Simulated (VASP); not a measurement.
Write the native input for VASP 6.6.1 that does the following.

```
Task                   : single point
Functional             : PBE
Potentials or basis    : VASP PAW PBE potentials, release 64 (Mg, O)
Cutoff                 : 520 eV
k mesh                 : 4 × 4 × 1
Occupations            : gaussian, width 0.01 eV
Spin                   : no spin polarisation
Dipole correction      : no
Further INCAR settings : ALGO = Normal; EDIFF = 1e-06; NBANDS = 16; NELMDL = -8
```

The structure of MgO lies in POSCAR:

```
MgO
1.0
    2.9800000000      0.0000000000      0.0000000000
    0.0000000000      2.9800000000      0.0000000000
    0.0000000000      0.0000000000     12.1000000000
Mg O
2 2
Direct
    0.0000000000      0.0000000000      0.4132231400
    0.5100671100      0.5067114100      0.5904958700
    0.5000000000      0.5000000000      0.4132231400
    0.0000000000      0.0000000000      0.5871900800
```

These files were run (other wordings do the same):

INCAR

```
SYSTEM = MgO
PREC     = Accurate       ! precision mode
ENCUT    = 520            ! plane-wave cutoff, eV
EDIFF    = 1E-6           ! SCF threshold, eV
ISMEAR   = 0              ! smearing method
SIGMA    = 0.01           ! smearing width, eV
LREAL    = .False.        ! projectors in reciprocal space
LASPH    = .True.         ! aspherical terms in the spheres
NELM     = 120            ! most SCF steps
ALGO     = Normal         ! electronic algorithm
ISIF     = 2              ! what is computed and relaxed
LWAVE    = .False.        ! write WAVECAR
LCHARG   = .True.         ! write CHGCAR
GGA      = PE             ! functional
LELF     = .True.         ! ELF
LVHAR    = .True.       
NBANDS   = 16             ! bands
GGA_COMPAT= .False.      
NELMDL   = -8
```

KPOINTS

```
Automatic mesh
0
Gamma
  4 4 1
  0 0 0
```

Potentials or basis: VASP PAW PBE potentials, release 64 (Mg, O).

Run with:

```sh
$ cat potpaw_PBE.64/Mg/POTCAR potpaw_PBE.64/O/POTCAR > POTCAR
$ mpirun -np 1 vasp_std > vasp.out
```

It gave:

```
Largest force          : 0.868 eV/Å
Band gap on the k mesh : 2.90 eV
```

Caveat: the k points lie up to 0.53 Å⁻¹ apart; there is no dipole correction, which matters where the two faces differ.

Run time: 41 s on 1 thread of Intel(R) Xeon(R) Platinum 8259CL CPU @ 2.50GHz (Skylake/Cascade Lake) (shared host), peak memory 0.21 GiB.
